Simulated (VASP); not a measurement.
# TiAl3 (R3m) in VASP: single point with r2SCAN

Aim: the single point of TiAl3 with r2SCAN.

Program: VASP 6.6.1. These are calculated values, not measurements. Logs are shortened: lines on timing, memory, paths and dates and some standing lists are left out, and cuts for length are marked.

## 1. The cell of the first run

The structure is trigonal, space group R3m (No. 160). Conventional cell: a = 5.594 Å, b = 5.594 Å, c = 6.851 Å, α = 90.00°, β = 90.00°, γ = 120.00°. Ti (site symmetry 3m) has 12 Al at 2.72 to 2.88 Å within 3.6 Å. Al (site symmetry m) has 4 Ti at 2.72 to 2.88 Å and 8 Al at 2.80 Å within 3.6 Å.

## 2. Single point, r2SCAN (atom 1 (Ti) moved -0.100 Å along Cartesian [1 1 1])

POSCAR reads:

```
TiAl3
1.0
    3.9556712500      0.0000000000      0.0000000000
    0.0000000000      3.9556712500      0.0000000000
    0.0000000000      0.0000000000      3.9556712500
Ti Al
1 3
Direct
   -0.0145955069     -0.0145955069     -0.0145955069
    0.5000000000      0.5000000000      0.0000000000
    0.5000000000      0.0000000000      0.5000000000
    0.0000000000      0.5000000000      0.5000000000
```

INCAR.step1 reads:

```
SYSTEM = TiAl3
PREC = Accurate
ENCUT = 520
ISMEAR = 0
SIGMA = 0.15
LREAL = .False.
LASPH = .True.
NELM = 60
NBANDS = 18
GGA = PE
ALGO = Normal
EDIFF = 1E-4
LWAVE = .True.
LCHARG = .False.
```

INCAR.step2 reads:

```
SYSTEM = TiAl3
PREC = Accurate
ENCUT = 520
EDIFF = 1E-6
ISMEAR = 0
SIGMA = 0.15
LREAL = .False.
LASPH = .True.
NELM = 60
ALGO = Normal
ISIF = 2
LWAVE = .False.
LCHARG = .False.
METAGGA = R2SCAN
LMIXTAU = .True.
NBANDS = 18
ISTART = 1
```

KPOINTS reads:

```
regular mesh
0
Gamma
  12 12 12
  0 0 0
```

Potentials or basis: VASP PAW PBE potentials, release 64 (Ti_sv, Al).

The run is started by

```console
$ cat potpaw_PBE.64/Ti_sv/POTCAR potpaw_PBE.64/Al/POTCAR > POTCAR
$ cp INCAR.step1 INCAR
$ mpirun -np 1 vasp_std > vasp.out
$ cp INCAR.step2 INCAR
$ mpirun -np 1 vasp_std > vasp.out
```

OUTCAR:

```text
SYSTEM = TiAl3
   PREC = Accurate
   ENCUT = 520
   EDIFF = 1E-6
   ISMEAR = 0
   LREAL = .False.
   LASPH = .True.
   NELM = 60
   ISIF = 2
   METAGGA = R2SCAN
   ISTART = 1

 ion  position               nearest neighbor table
   1  0.985  0.985  0.985-   2 2.72   3 2.72   4 2.72   4 2.80   3 2.80   4 2.80   2 2.80   3 2.80
                             2 2.80   3 2.88   4 2.88   2 2.88
   2  0.500  0.500  0.000-   1 2.72   3 2.80   4 2.80   3 2.80   4 2.80   3 2.80   3 2.80   4 2.80
                             4 2.80   1 2.80   1 2.80   1 2.88
   3  0.500  0.000  0.500-   1 2.72   2 2.80   4 2.80   2 2.80   2 2.80   4 2.80   2 2.80   4 2.80
                             4 2.80   1 2.80   1 2.80   1 2.88
   4  0.000  0.500  0.500-   1 2.72   2 2.80   3 2.80   2 2.80   3 2.80   2 2.80   3 2.80   2 2.80
                             3 2.80   1 2.80   1 2.80   1 2.88

  LATTYP: Found a simple cubic cell.
 ALAT       =     3.9556712500

  Lattice vectors:

 A1 = (   3.9556712500,   0.0000000000,   0.0000000000)
 A2 = (   0.0000000000,   3.9556712500,   0.0000000000)
 A3 = (   0.0000000000,   0.0000000000,   3.9556712500)

Analysis of symmetry for initial positions (statically):
=====================================================================
 Subroutine PRICEL returns:
 Original cell was already a primitive cell.

 Routine SETGRP: Setting up the symmetry group for a
 simple cubic supercell.

 Subroutine GETGRP returns: Found  6 space group operations
 (whereof  6 operations were pure point group operations)
 out of a pool of 48 trial point group operations.

The static configuration has the point symmetry C_3v.

Analysis of symmetry for dynamics (positions and initial velocities):
=====================================================================
 Subroutine PRICEL returns:
 Original cell was already a primitive cell.

 Routine SETGRP: Setting up the symmetry group for a
 simple cubic supercell.

 Subroutine GETGRP returns: Found  6 space group operations
 (whereof  6 operations were pure point group operations)
 out of a pool of 48 trial point group operations.

The dynamic configuration has the point symmetry C_3v.

 Subroutine INISYM returns: Found  6 space group operations
 (whereof  6 operations are pure point group operations),
 and found     1 'primitive' translations

----------------------------------------------------------------------------------------

                                     Primitive cell

  volume of cell :      61.8957

  direct lattice vectors                    reciprocal lattice vectors
     3.955671250  0.000000000  0.000000000     0.252801595  0.000000000  0.000000000
     0.000000000  3.955671250  0.000000000     0.000000000  0.252801595  0.000000000
     0.000000000  0.000000000  3.955671250     0.000000000  0.000000000  0.252801595

  length of vectors
     3.955671250  3.955671250  3.955671250     0.252801595  0.252801595  0.252801595

  position of ions in fractional coordinates (direct lattice)
     0.985404493  0.985404493  0.985404493
     0.500000000  0.500000000  0.000000000
     0.500000000  0.000000000  0.500000000
     0.000000000  0.500000000  0.500000000

  ion indices of the primitive-cell ions
   primitive index   ion index
                 1           1
                 2           2
                 3           3
                 4           4

----------------------------------------------------------------------------------------

 KPOINTS: regular mesh

Automatic generation of k-mesh.
 Grid dimensions read from file:
 generate k-points for:   12   12   12

 Generating k-lattice:

  Cartesian coordinates                     Fractional coordinates (reciprocal lattice)
     0.021066800  0.000000000  0.000000000     0.083333333  0.000000000  0.000000000
     0.000000000  0.021066800  0.000000000     0.000000000  0.083333333  0.000000000
     0.000000000  0.000000000  0.021066800     0.000000000  0.000000000  0.083333333

  Length of vectors
     0.021066800  0.021066800  0.021066800

  Shift w.r.t. Gamma in fractional coordinates (k-lattice)
     0.000000000  0.000000000  0.000000000

 Subroutine IBZKPT returns following result:
 ===========================================

 Found    189 irreducible k-points:

 Following reciprocal coordinates:
            Coordinates               Weight
  0.000000  0.000000  0.000000      1.000000
  0.083333  0.000000  0.000000      6.000000
  0.166667  0.000000  0.000000      6.000000
  0.250000  0.000000  0.000000      6.000000
  0.333333  0.000000  0.000000      6.000000
  0.416667  0.000000  0.000000      6.000000
[... 16 lines left out ...]
  0.333333  0.166667  0.000000     12.000000
 -0.166667  0.333333  0.000000     12.000000
 [... further k-points ...]
   k-points           NKPTS =    189   k-points in BZ     NKDIM =    189   number of bands    NBANDS=     18
   number of dos      NEDOS =    301   number of ions     NIONS =      4
   total plane-waves  NPLWV =  27000
   dimension x,y,z NGX =    30 NGY =   30 NGZ =   30
   dimension x,y,z NGXF=    60 NGYF=   60 NGZF=   60
   ions per type =               1   3
   NGX,Y,Z   is equivalent  to a cutoff of  12.61, 12.61, 12.61 a.u.
   NGXF,Y,Z  is equivalent  to a cutoff of  25.22, 25.22, 25.22 a.u.
 SYSTEM =  TiAl3
   PREC   = accura    normal or accurate (medium, high low for compatibility)
   ISTART =      1    job   : 0-new  1-cont  2-samecut
   ICHARG =      0    charge: 1-file 2-atom 10-const
   ISPIN  =      1    spin polarized calculation?
   LNONCOLLINEAR =      F non collinear calculations
   LSORBIT =      F    spin-orbit coupling
   LASPH  =      T    aspherical Exc in radial PAW
   ENCUT  =  520.0 eV  38.22 Ry    6.18 a.u.   7.35  7.35  7.35*2*pi/ulx,y,z
   NELM   =     60;   NELMIN=  2; NELMDL=  0     # of ELM steps
   EDIFF  = 0.1E-05   stopping-criterion for ELM
   LREAL  =      F    real-space projection
   EDIFFG = 0.1E-04   stopping-criterion for IOM
   NSW    =      0    number of steps for IOM
   IBRION =     -1    ionic relax: 0-MD 1-quasi-New 2-CG
   NFREE  =      0    steps in history (QN), initial steepest desc. (CG)
   ISIF   =      2    stress and relaxation
   ISYM   =      2    0-nonsym 1-usesym 2-fastsym
   POTIM  = 0.5000    time-step for ionic-motion
   TEBEG  =    0.0;   TEEND  =   0.0 temperature during run
   PSTRESS=    0.0 pullay stress
   NELECT =      21.0000    total number of electrons
   NUPDOWN=      -1.0000    fix difference up-down
   EMIN   =  10.00;   EMAX   =-10.00  energy-range for DOS
   EFERMI =   0.00;   METHOD = LEGACY
   ISMEAR =     0;   SIGMA  =   0.15  broadening in eV -4-tet -1-fermi 0-gaus
   EFERMI_NEDOS =   21; number of points for ismear=-14 and -15
   IALGO  =     38    algorithm
   IMIX   =      4    mixing-type and parameters
     AMIX     =   0.40;   BMIX     =  1.00
     AMIX_MAG =   1.60;   BMIX_MAG =  1.00
  volume/ion in A,a.u.               =      15.47       104.42
  Fermi-wavevector in a.u.,A,eV,Ry     =   1.141811  2.157711 17.738371  1.303733
  Thomas-Fermi vector in A             =   2.278511
   LORBIT       =      0    0 simple, 1 ext, 2 COOP (PROOUT), +10 PAW based schemes
   METAGGA = R2SCAN    functional components
   LHFCALC =     F    Hartree Fock is set to
   AEXX    =    0.0000 exact exchange contribution
   IVDW    =     0    specifies the selected vdW correction
   LEPSILON=     F    determine dielectric tensor
   LRPA    =     F    only Hartree local field effects (RPA)
 non-spin polarized calculation
 Gauss-broadening in eV      SIGMA  =   0.15
  energy-cutoff  :      520.00
  volume of cell :       61.90
 maximum number of plane-waves:      1743
 NGX is ok and might be reduce to    30

 number of electron      20.9999997 magnetization

 Free energy of the ion-electron system (eV)
  ---------------------------------------------------
  ext. energy  EPLUGINS =         0.00000000
  ---------------------------------------------------
  free energy    TOTEN  =       -34.77650075 eV

  energy without entropy =      -34.75007909  energy(sigma->0) =      -34.76328992

 E-fermi :   9.1643     XC(G=0): -11.5890

 val. band max:        9.1603826797   @ k =  -0.0833   0.1667   0.1667
 cond. band min:       9.1663293830   @ k =   0.0833   0.0833   0.0000
 fundamental gap:      0.0059467032
 Fermi energy:         9.1643285536

 k-point     1 :       0.0000    0.0000    0.0000
  band No.  band energies     occupation
      1     -50.1626      2.00000
      2     -25.4327      2.00000
      3     -25.4290      2.00000
      4     -25.4290      2.00000
      5      -2.3277      2.00000
      6       5.9435      2.00000
[... 10 lines left out ...]
     17      15.2044      0.00000
     18      15.2517      0.00000

 k-point     2 :       0.0833    0.0000    0.0000
  band No.  band energies     occupation
      1     -50.1625      2.00000
      2     -25.4332      2.00000
      3     -25.4297      2.00000
      4     -25.4288      2.00000
      5      -2.2563      2.00000
      6       5.2934      2.00000
[... 10 lines left out ...]
     17      15.1110      0.00000
     18      15.1388      0.00000

 k-point     3 :       0.1667    0.0000    0.0000
  band No.  band energies     occupation
      1     -50.1624      2.00000
      2     -25.4363      2.00000
      3     -25.4304      2.00000
      4     -25.4285      2.00000
      5      -2.0435      2.00000
      6       4.2396      2.00000
[... 10 lines left out ...]
     17      14.6401      0.00000
     18      14.6410      0.00000

 k-point     4 :       0.2500    0.0000    0.0000
  band No.  band energies     occupation
      1     -50.1621      2.00000
      2     -25.4415      2.00000
      3     -25.4303      2.00000
      4     -25.4281      2.00000
      5      -1.6936      2.00000
      6       3.1511      2.00000
[... 375 lines left out ...]
      4     -25.4286      2.00000
      5      -1.4186      2.00000
      6       3.3779      2.00000
[... 10 lines left out ...]
     17      13.9431      0.00000
     18      14.9150      0.00000

 k-point    23 :       0.3333    0.1667    0.0000
  band No.  band energies     occupation
      1     -50.1617      2.00000
      2     -25.4464      2.00000
      3     -25.4343      2.00000
      4     -25.4282      2.00000
      5      -0.9491      2.00000
      6       2.3636      2.00000
[... 10 lines left out ...]
     17      13.7679      0.00000
     18      14.8327      0.00000

 k-point    24 :      -0.1667    0.3333    0.0000
  band No.  band energies     occupation
      1     -50.1617      2.00000
      2     -25.4463      2.00000
      3     -25.4344      2.00000
      4     -25.4282      2.00000
      5      -0.9491      2.00000
      6       2.3637      2.00000
[... 10 lines left out ...]
     17      13.7803      0.00000
     18      14.8365      0.00000

 [... further k-points ...]

------------------------ aborting loop because EDIFF is reached ----------------------------------------

  FORCE on cell =-STRESS in cart. coord.  units (eV):
  Direction    XX          YY          ZZ          XY          YZ          ZX
  --------------------------------------------------------------------------------------
  -------------------------------------------------------------------------------------
  Total        0.1099995      0.1099995      0.1099995      0.0608049      0.0608049      0.0608049
  in kB        2.8473482      2.8473482      2.8473482      1.5739419      1.5739419      1.5739419
  external PRESSURE =       2.8473482 kB  Pullay stress =       0.0000000 kB

 VOLUME and BASIS-vectors are now :
 -----------------------------------------------------------------------------
  energy-cutoff  :      520.00
  volume of cell :       61.90
      direct lattice vectors                 reciprocal lattice vectors
     3.955671250  0.000000000  0.000000000     0.252801595  0.000000000  0.000000000
     0.000000000  3.955671250  0.000000000     0.000000000  0.252801595  0.000000000
     0.000000000  0.000000000  3.955671250     0.000000000  0.000000000  0.252801595

 POSITION                                       TOTAL-FORCE (eV/Angst)
 -----------------------------------------------------------------------------------
      3.89794      3.89794      3.89794         0.581296      0.581296      0.581296
      1.97784      1.97784      0.00000        -0.258572     -0.258572     -0.064152
      1.97784      0.00000      1.97784        -0.258572     -0.064152     -0.258572
      0.00000      1.97784      1.97784        -0.064152     -0.258572     -0.258572
 -----------------------------------------------------------------------------------
    total drift:                               -0.002289     -0.002289     -0.002286

  FREE ENERGIE OF THE ION-ELECTRON SYSTEM (eV)
  ---------------------------------------------------
  free  energy   TOTEN  =       -34.7765007529 eV

  energy  without entropy=      -34.7500790854  energy(sigma->0) =      -34.76328992
```

It took 11 min on 1 thread of Intel Xeon 8259CL, shared host; peak memory 0.32 GiB.

What came out:

```
Free energy            : -34.7765 eV
Pressure               : 0.3 GPa
Largest force          : 1.007 eV/Å
Band gap on the k mesh : zero (an odd number of electrons rules out a gap without spin polarisation)
```

Forces on the atoms (eV/Å):
```
Ti   0.581  0.581  0.581
Al  -0.259 -0.259 -0.064
Al  -0.259 -0.064 -0.259
Al  -0.064 -0.259 -0.259
```

Levels at points of the mesh, in eV from the Fermi level:
| k point | band 6 | band 7 | band 8 | band 9 | band 10 | band 11 | band 12 | band 13 | band 14 | band 15 |
| --- | --- | --- | --- | --- | --- | --- | --- | --- | --- | --- |
| (0.00, 0.00, 0.00) | -3.22 | -3.22 | -2.39 | -2.38 | -2.38 | 0.13 | 0.13 | 0.15 | 0.66 | 4.51 |
| (0.50, 0.00, 0.00) | -8.50 | -2.45 | -2.45 | -2.30 | 0.33 | 0.68 | 0.77 | 0.89 | 1.21 | 1.66 |
| (0.50, 0.50, 0.00) | -6.53 | -6.53 | -5.41 | -1.37 | -1.37 | 0.61 | 1.08 | 1.14 | 1.41 | 3.76 |
| (0.50, 0.50, 0.50) | -5.41 | -5.41 | -5.32 | -3.87 | -3.87 | -3.86 | 0.23 | 1.47 | 1.47 | 2.96 |

Caveat: the cell differs from its parent crystal (atom 1 (Ti) moved -0.100 Å along Cartesian [1 1 1]); the PAW data sets were made with another functional, which shifts forces and pressure a little.
